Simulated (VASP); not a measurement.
# LiH (P3m1) in VASP: a series of runs

Runs on LiH. Level: PBEsol. Tasks: single point.

All numbers are computed with VASP 6.6.1; they aren't measurements. Logs are shortened: lines on timing, memory, paths and dates and some standing lists are left out, and cuts for length are marked.

## 1. The cell of the first run

It takes space group P3m1 (No. 156, trigonal). Conventional cell: a = 2.814 Å, b = 2.814 Å, c = 16.784 Å, α = 90.00°, β = 90.00°, γ = 120.00°. Within 2.6 Å of Li (site symmetry 3m) lie 6 H at 1.99 Å. Li (site symmetry 3m) has 6 H at 1.99 Å within 2.6 Å. Li (site symmetry 3m) has 6 H at 1.99 Å within 2.6 Å. Li (site symmetry 3m) has 6 H at 1.99 Å within 2.6 Å. Li (site symmetry 3m) has 6 H at 1.99 Å within 2.6 Å. Li (site symmetry 3m) has 3 H at 1.99 Å within 2.6 Å. H (site symmetry 3m) has 6 Li at 1.99 Å within 2.6 Å. H (site symmetry 3m) has 6 Li at 1.99 Å within 2.6 Å.

## 2. Single point, PBEsol (the distance across one plane changed)

File INCAR:

```
SYSTEM = LiH
ALGO = Normal
EDIFF = 1E-6
ENCUT = 520
GGA = PS
ISIF = 2
ISMEAR = 0
LASPH = .True.
LCHARG = .True.
LELF = .True.
LREAL = .False.
LVHAR = .True.
LWAVE = .False.
NBANDS = 24
NELM = 80
PREC = Accurate
SIGMA = 0.05
```

File KPOINTS:

```
k-points
0
Gamma
  9 9 2
  0 0 0
```

File POSCAR:

```
LiH
1.0
    1.9895719486     -1.9895719486      0.0000000000
    1.9895719486      0.0000000000     -1.9895719486
    9.6903386018      9.6903386018      9.6903386018
Li H
6 6
Direct
    1.0000000000      0.0000000000      0.3079725122
    0.3333333333      0.3333333333      0.1710958401
    0.6666666667      0.6666666667      0.4448491842
    1.0000000000      1.0000000000      0.7186025284
    0.3333333333      0.3333333333      0.5817258563
    0.6666666667      0.6666666667      0.0342191680
    0.6666666667      0.6666666667      0.2395341761
    0.0000000000      0.0000000000      0.1026575041
    0.3333333333      0.3333333333      0.3764108482
    0.6666666667      0.6666666667      0.6501641923
    1.0000000000      1.0000000000      0.5132875203
    0.3333333333      0.3333333333      0.7870408644
```

Potentials or basis: VASP PAW PBE potentials, release 64 (Li_sv, H).

Launch:

```console
cat potpaw_PBE.64/Li_sv/POTCAR potpaw_PBE.64/H/POTCAR > POTCAR
mpirun -np 1 vasp_std > vasp.out
```

OUTCAR:

```text
SYSTEM = LiH
   EDIFF = 1E-6
   ENCUT = 520
   GGA = PS
   ISIF = 2
   ISMEAR = 0
   LASPH = .True.
   LREAL = .False.
   NELM = 80
   PREC = Accurate

 ion  position               nearest neighbor table
   1  0.000  0.000  0.308-
   2  0.333  0.333  0.171-
   3  0.667  0.667  0.445-
   4  0.000  0.000  0.719-
   5  0.333  0.333  0.582-
   6  0.667  0.667  0.034-
   7  0.667  0.667  0.240-
   8  0.000  0.000  0.103-
   9  0.333  0.333  0.376-
  10  0.667  0.667  0.650-
  11  0.000  0.000  0.513-
  12  0.333  0.333  0.787-

  LATTYP: Found a hexagonal cell.
 ALAT       =     2.8136796330
 C/A-ratio  =     5.9651989529

  Lattice vectors:

 A1 = (  -1.9895719486,   0.0000000000,   1.9895719486)
 A2 = (   1.9895719486,  -1.9895719486,   0.0000000000)
 A3 = (   9.6903386018,   9.6903386018,   9.6903386018)

Analysis of symmetry for initial positions (statically):
=====================================================================
 Subroutine PRICEL returns:
 Original cell was already a primitive cell.

 Routine SETGRP: Setting up the symmetry group for a
 hexagonal supercell.

 Subroutine GETGRP returns: Found  6 space group operations
 (whereof  6 operations were pure point group operations)
 out of a pool of 24 trial point group operations.

The static configuration has the point symmetry C_3v.

Analysis of symmetry for dynamics (positions and initial velocities):
=====================================================================
 Subroutine PRICEL returns:
 Original cell was already a primitive cell.

 Routine SETGRP: Setting up the symmetry group for a
 hexagonal supercell.

 Subroutine GETGRP returns: Found  6 space group operations
 (whereof  6 operations were pure point group operations)
 out of a pool of 24 trial point group operations.

The dynamic configuration has the point symmetry C_3v.

 Subroutine INISYM returns: Found  6 space group operations
 (whereof  6 operations are pure point group operations),
 and found     1 'primitive' translations

----------------------------------------------------------------------------------------

                                     Primitive cell

  volume of cell :     115.0746

  direct lattice vectors                    reciprocal lattice vectors
     1.989571949 -1.989571949  0.000000000     0.167540226 -0.335080451  0.167540226
     1.989571949  0.000000000 -1.989571949     0.167540226  0.167540226 -0.335080451
     9.690338602  9.690338602  9.690338602     0.034398523  0.034398523  0.034398523

  length of vectors
     2.813679633  2.813679633 16.784158801     0.410388064  0.410388064  0.059579989

  position of ions in fractional coordinates (direct lattice)
     0.000000000  0.000000000  0.307972512
     0.333333333  0.333333333  0.171095840
     0.666666667  0.666666667  0.444849184
     0.000000000  0.000000000  0.718602528
     0.333333333  0.333333333  0.581725856
     0.666666667  0.666666667  0.034219168
     0.666666667  0.666666667  0.239534176
     0.000000000  0.000000000  0.102657504
     0.333333333  0.333333333  0.376410848
     0.666666667  0.666666667  0.650164192
     0.000000000  0.000000000  0.513287520
     0.333333333  0.333333333  0.787040864

  ion indices of the primitive-cell ions
   primitive index   ion index
                 1           1
                 2           2
                 3           3
                 4           4
                 5           5
                 6           6
                 7           7
                 8           8
                 9           9
                10          10
                11          11
                12          12

----------------------------------------------------------------------------------------

 KPOINTS: k-points

Automatic generation of k-mesh.
 Grid dimensions read from file:
 generate k-points for:    9    9    2

 Generating k-lattice:

  Cartesian coordinates                     Fractional coordinates (reciprocal lattice)
     0.018615581 -0.037231161  0.018615581     0.111111111  0.000000000  0.000000000
     0.018615581  0.018615581 -0.037231161     0.000000000  0.111111111  0.000000000
     0.017199261  0.017199261  0.017199261     0.000000000  0.000000000  0.500000000

  Length of vectors
     0.045598674  0.045598674  0.029789995

  Shift w.r.t. Gamma in fractional coordinates (k-lattice)
     0.000000000  0.000000000  0.000000000

 Subroutine IBZKPT returns following result:
 ===========================================

 Found     24 irreducible k-points:

 Following reciprocal coordinates:
            Coordinates               Weight
  0.000000  0.000000  0.000000      1.000000
  0.111111  0.000000  0.000000      6.000000
  0.222222  0.000000  0.000000      6.000000
  0.333333  0.000000  0.000000      6.000000
  0.444444  0.000000  0.000000      6.000000
  0.222222  0.111111 -0.000000      6.000000
[... 16 lines left out ...]
 -0.444444  0.222222  0.500000     12.000000
 -0.333333  0.333333  0.500000      2.000000
   k-points           NKPTS =     24   k-points in BZ     NKDIM =     24   number of bands    NBANDS=     24
   number of dos      NEDOS =    301   number of ions     NIONS =     12
   total plane-waves  NPLWV =  72576
   dimension x,y,z NGX =    24 NGY =   24 NGZ =  126
   dimension x,y,z NGXF=    48 NGYF=   48 NGZF=  252
   ions per type =               6   6
   NGX,Y,Z   is equivalent  to a cutoff of  14.18, 14.18, 12.48 a.u.
   NGXF,Y,Z  is equivalent  to a cutoff of  28.36, 28.36, 24.96 a.u.
 SYSTEM =  LiH
   PREC   = accura    normal or accurate (medium, high low for compatibility)
   ISTART =      0    job   : 0-new  1-cont  2-samecut
   ICHARG =      2    charge: 1-file 2-atom 10-const
   ISPIN  =      1    spin polarized calculation?
   LNONCOLLINEAR =      F non collinear calculations
   LSORBIT =      F    spin-orbit coupling
   LASPH  =      T    aspherical Exc in radial PAW
   ENCUT  =  520.0 eV  38.22 Ry    6.18 a.u.   5.23  5.23 31.21*2*pi/ulx,y,z
   NELM   =     80;   NELMIN=  2; NELMDL= -5     # of ELM steps
   EDIFF  = 0.1E-05   stopping-criterion for ELM
   LREAL  =      F    real-space projection
   EDIFFG = 0.1E-04   stopping-criterion for IOM
   NSW    =      0    number of steps for IOM
   IBRION =     -1    ionic relax: 0-MD 1-quasi-New 2-CG
   NFREE  =      0    steps in history (QN), initial steepest desc. (CG)
   ISIF   =      2    stress and relaxation
   ISYM   =      2    0-nonsym 1-usesym 2-fastsym
   POTIM  = 0.5000    time-step for ionic-motion
   TEBEG  =    0.0;   TEEND  =   0.0 temperature during run
   PSTRESS=    0.0 pullay stress
   NELECT =      24.0000    total number of electrons
   NUPDOWN=      -1.0000    fix difference up-down
   EMIN   =  10.00;   EMAX   =-10.00  energy-range for DOS
   EFERMI =   0.00;   METHOD = LEGACY
   ISMEAR =     0;   SIGMA  =   0.05  broadening in eV -4-tet -1-fermi 0-gaus
   EFERMI_NEDOS =   21; number of points for ismear=-14 and -15
   IALGO  =     38    algorithm
   IMIX   =      4    mixing-type and parameters
     AMIX     =   0.40;   BMIX     =  1.00
     AMIX_MAG =   1.60;   BMIX_MAG =  1.00
  volume/ion in A,a.u.               =       9.59        64.71
  Fermi-wavevector in a.u.,A,eV,Ry     =   0.970850  1.834640 12.824164  0.942549
  Thomas-Fermi vector in A             =   2.101019
   LORBIT       =      0    0 simple, 1 ext, 2 COOP (PROOUT), +10 PAW based schemes
   GGA     = PS    functional components
   LHFCALC =     F    Hartree Fock is set to
   AEXX    =    0.0000 exact exchange contribution
   IVDW    =     0    specifies the selected vdW correction
   LEPSILON=     F    determine dielectric tensor
   LRPA    =     F    only Hartree local field effects (RPA)
 non-spin polarized calculation
 Gauss-broadening in eV      SIGMA  =   0.05
  energy-cutoff  :      520.00
  volume of cell :      115.07
 maximum number of plane-waves:      3128
 NGX is ok and might be reduce to    24

 number of electron      23.9999994 magnetization

 Free energy of the ion-electron system (eV)
  ---------------------------------------------------
  ext. energy  EPLUGINS =         0.00000000
  ---------------------------------------------------
  free energy    TOTEN  =       -34.55765259 eV

  energy without entropy =      -34.55232291  energy(sigma->0) =      -34.55498775

 E-fermi :   0.7526     XC(G=0):  -7.8714

 val. band max:        0.7434157885   @ k =  -0.4444   0.1111   0.0000
 cond. band min:       0.7618985223   @ k =   0.2222   0.0000   0.0000
 fundamental gap:      0.0184827337
 Fermi energy:         0.7525534226

 k-point     1 :       0.0000    0.0000    0.0000
  band No.  band energies     occupation
      1     -46.2687      2.00000
      2     -45.6153      2.00000
      3     -44.9836      2.00000
      4     -44.3619      2.00000
      5     -43.7396      2.00000
      6     -42.8913      2.00000
[... 16 lines left out ...]
     23      14.6369      0.00000
     24      14.6369      0.00000

 k-point     2 :       0.1111    0.0000    0.0000
  band No.  band energies     occupation
      1     -46.2648      2.00000
      2     -45.6112      2.00000
      3     -44.9796      2.00000
      4     -44.3578      2.00000
      5     -43.7355      2.00000
      6     -42.8872      2.00000
[... 16 lines left out ...]
     23      12.8268      0.00000
     24      13.1008      0.00000
[... 565 lines left out ...]
     23       7.7019      0.00000
     24       8.2481      0.00000

 k-point    24 :      -0.3333    0.3333    0.5000
  band No.  band energies     occupation
      1     -46.2312      2.00000
      2     -45.5755      2.00000
      3     -44.9440      2.00000
      4     -44.3222      2.00000
      5     -43.7000      2.00000
      6     -42.8519      2.00000
[... 16 lines left out ...]
     23       6.7383      0.00000
     24       8.0851      0.00000

------------------------ aborting loop because EDIFF is reached ----------------------------------------

  FORCE on cell =-STRESS in cart. coord.  units (eV):
  Direction    XX          YY          ZZ          XY          YZ          ZX
  --------------------------------------------------------------------------------------
  -------------------------------------------------------------------------------------
  Total       -0.3353804     -0.3353804     -0.3353804     -0.1308909     -0.1308909     -0.1308909
  in kB       -4.6694827     -4.6694827     -4.6694827     -1.8223863     -1.8223863     -1.8223863
  external PRESSURE =      -4.6694827 kB  Pullay stress =       0.0000000 kB

 VOLUME and BASIS-vectors are now :
 -----------------------------------------------------------------------------
  energy-cutoff  :      520.00
  volume of cell :      115.07
      direct lattice vectors                 reciprocal lattice vectors
     1.989571949 -1.989571949  0.000000000     0.167540226 -0.335080451  0.167540226
     1.989571949  0.000000000 -1.989571949     0.167540226  0.167540226 -0.335080451
     9.690338602  9.690338602  9.690338602     0.034398523  0.034398523  0.034398523

 POSITION                                       TOTAL-FORCE (eV/Angst)
 -----------------------------------------------------------------------------------
      2.98436      2.98436      2.98436         0.169768      0.169768      0.169768
      2.98436      0.99479      0.99479         0.232950      0.232950      0.232950
      6.96350      2.98436      2.98436         0.157848      0.157848      0.157848
      6.96350      6.96350      6.96350         0.306226      0.306226      0.306226
      6.96350      4.97393      4.97393         0.145058      0.145058      0.145058
      2.98436     -0.99479     -0.99479         0.008386      0.008386      0.008386
      4.97393      0.99479      0.99479        -0.167976     -0.167976     -0.167976
      0.99479      0.99479      0.99479        -0.217598     -0.217598     -0.217598
      4.97393      2.98436      2.98436        -0.161261     -0.161261     -0.161261
      8.95307      4.97393      4.97393        -0.196236     -0.196236     -0.196236
      4.97393      4.97393      4.97393        -0.162013     -0.162013     -0.162013
      8.95307      6.96350      6.96350        -0.115153     -0.115153     -0.115153
 -----------------------------------------------------------------------------------
    total drift:                                0.000114      0.000114      0.000114

  FREE ENERGIE OF THE ION-ELECTRON SYSTEM (eV)
  ---------------------------------------------------
  free  energy   TOTEN  =       -34.5576525911 eV

  energy  without entropy=      -34.5523229061  energy(sigma->0) =      -34.55498775
```

Run time: 2.3 min. Hardware: 1 thread of Oxide Virtual Turin-like, shared host; peak memory 0.21 GiB.

What came out:

* Free energy: -34.5577 eV
* Largest force: 0.530 eV/Å
* Band gap on the k mesh: zero (bands 12 and 13 overlap by 1.01 eV)

Forces in eV/Å, atoms in the order of the input:
```
Li   0.170  0.170  0.170
Li   0.233  0.233  0.233
Li   0.158  0.158  0.158
Li   0.306  0.306  0.306
Li   0.145  0.145  0.145
Li   0.008  0.008  0.008
H   -0.168 -0.168 -0.168
H   -0.218 -0.218 -0.218
H   -0.161 -0.161 -0.161
H   -0.196 -0.196 -0.196
H   -0.162 -0.162 -0.162
H   -0.115 -0.115 -0.115
```

Levels at points of the mesh, in eV from the Fermi level:
```csv
k point,band 8,band 9,band 10,band 11,band 12,band 13,band 14,band 15,band 16,band 17
"(0.00, 0.00, 0.00)",-7.04,-6.26,-5.49,-4.54,-2.80,-0.88,3.40,4.51,7.06,7.42
"(0.00, 0.00, 0.50)",-7.04,-6.26,-5.49,-4.54,-2.80,-0.87,3.24,5.23,5.67,9.12
```

Caveat: the cell differs from its parent crystal (the distance across one plane changed); the cutoff is under 1.25 times the usual one of these potentials, so pressure, stress and relaxed cells hold a basis-set (Pulay) error; the PAW data sets were made with another functional, which shifts forces and pressure a little.

## 3. Single point, PBEsol (the distance across one plane changed)

File INCAR:

```
PREC = Accurate
ENCUT = 520
EDIFF = 1E-6
ISMEAR = 0
SIGMA = 0.05
LREAL = F
LASPH = T
NELM = 100
ALGO = Normal
ISIF = 2
LWAVE = F
LCHARG = T
GGA = PS
LELF = T
LVHAR = T
NBANDS = 24
```

File KPOINTS:

```
regular mesh
0
Gamma
  9 9 2
```

File POSCAR:

```
LiH
1.0
    1.9895719486     -1.9895719486      0.0000000000
    1.9895719486      0.0000000000     -1.9895719486
   10.5563640056     10.5563640056     10.5563640056
Li H
6 6
Direct
    1.0000000000      0.0000000000      0.2827069928
    0.3333333333      0.3333333333      0.1570594404
    0.6666666667      0.6666666667      0.4083545451
    1.0000000000      1.0000000000      0.6596496498
    0.3333333333      0.3333333333      0.5340020975
    0.6666666667      0.6666666667      0.0314118881
    0.6666666667      0.6666666667      0.2198832166
    0.0000000000      0.0000000000      0.0942356643
    0.3333333333      0.3333333333      0.3455307690
    0.6666666667      0.6666666667      0.5968258737
    1.0000000000      1.0000000000      0.4711783213
    0.3333333333      0.3333333333      0.7224734260
```

Potentials or basis: VASP PAW PBE potentials, release 64 (Li_sv, H).

Launch:

```console
cat potpaw_PBE.64/Li_sv/POTCAR potpaw_PBE.64/H/POTCAR > POTCAR
mpirun -np 1 vasp_std > vasp.out
```

It took 2.6 min on 1 thread of Oxide Virtual Turin-like, shared host; peak memory 0.24 GiB.

Results (log left out):

```yaml
Free_energy: -34.4951 eV
Largest_force: 0.501 eV/Å
Band_gap_on_the_k_mesh: zero (bands 12 and 13 overlap by 1.09 eV)
```

Forces in eV/Å, atoms in the order of the input:
```
Li   0.160  0.160  0.160
Li   0.221  0.221  0.221
Li   0.148  0.148  0.148
Li   0.289  0.289  0.289
Li   0.133  0.133  0.133
Li   0.044  0.044  0.044
H   -0.156 -0.156 -0.156
H   -0.202 -0.202 -0.202
H   -0.152 -0.152 -0.152
H   -0.193 -0.193 -0.193
H   -0.154 -0.154 -0.154
H   -0.140 -0.140 -0.140
```

Levels at points of the mesh, in eV from the Fermi level:
```
           k point  band 9  band 10  band 11  band 12  band 13  band 14  band 15  band 16
(0.00, 0.00, 0.00)   -6.21    -5.46    -4.52    -2.70    -0.95     3.38     4.43     6.33
(0.00, 0.00, 0.50)   -6.21    -5.46    -4.52    -2.70    -0.95     3.30     4.92     5.32
```

Caveat: the cell differs from its parent crystal (the distance across one plane changed); the cutoff is under 1.25 times the usual one of these potentials, so pressure, stress and relaxed cells hold a basis-set (Pulay) error; the PAW data sets were made with another functional, which shifts forces and pressure a little.

(Part 1 of 2 ends here.)

The gap in the log of VASP goes by the Fermi energy; the results here count the filled bands.